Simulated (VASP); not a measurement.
Write the native input for VASP 6.6.1 that does the following.

* Task: single point
* Functional: PBE
* Potentials or basis: VASP PAW PBE potentials, release 64 (Sm_3, F), 4f in core
* Cutoff: 600 eV
* k mesh: 18 × 18 × 18
* Occupations: gaussian, width 0.1 eV
* Spin: no spin polarisation
* Dipole correction: no
* Further INCAR settings: ALGO = Normal; EDIFF = 1e-06; NBANDS = 16

The structure of SmF lies in POSCAR:

```
SmF
1.0
    0.0000000000      2.6124794434      2.6124794434
    2.6124794434      0.0000000000      2.6124794434
    2.6124794434      2.6124794434      0.0000000000
Sm F
1 1
Direct
    0.0000000000      0.0000000000      0.0000000000
    0.5000000000      0.5000000000      0.5000000000
```

The cell was generated, and may not be a known phase.

One way to write it, as run:

INCAR

```
PREC = Accurate ; ENCUT = 600
EDIFF = 1E-6 ; ISMEAR = 0
SIGMA = 0.1 ; LREAL = F
LASPH = T ; NELM = 200
ALGO = Normal ; ISIF = 2
LWAVE = F ; LCHARG = F
GGA = PE ; NBANDS = 16
GGA_COMPAT = F ; LMAXMIX = 6
```

KPOINTS

```
regular mesh
0
Gamma
  18 18 18
```

Potentials or basis: VASP PAW PBE potentials, release 64 (Sm_3, F), 4f in core.

The run is started by

```console
$ cat potpaw_PBE.64/Sm_3/POTCAR potpaw_PBE.64/F/POTCAR > POTCAR
$ mpirun -np 1 vasp_std > vasp.out
```

Results of the run:

```
Pressure               : 0.0 GPa
Band gap on the k mesh : zero (bands 9 and 10 overlap by 1.08 eV)
```

Caveat: spin-orbit coupling is left out, which moves the levels of the heavy elements; the 4f electrons are frozen in the core, so they carry no moment and show no levels; the run has no spin polarisation.

Wall time 100 s on 1 thread of Intel(R) Xeon(R) Platinum 8259CL CPU @ 2.50GHz (Skylake/Cascade Lake), on a shared host, peak memory 0.28 GiB.
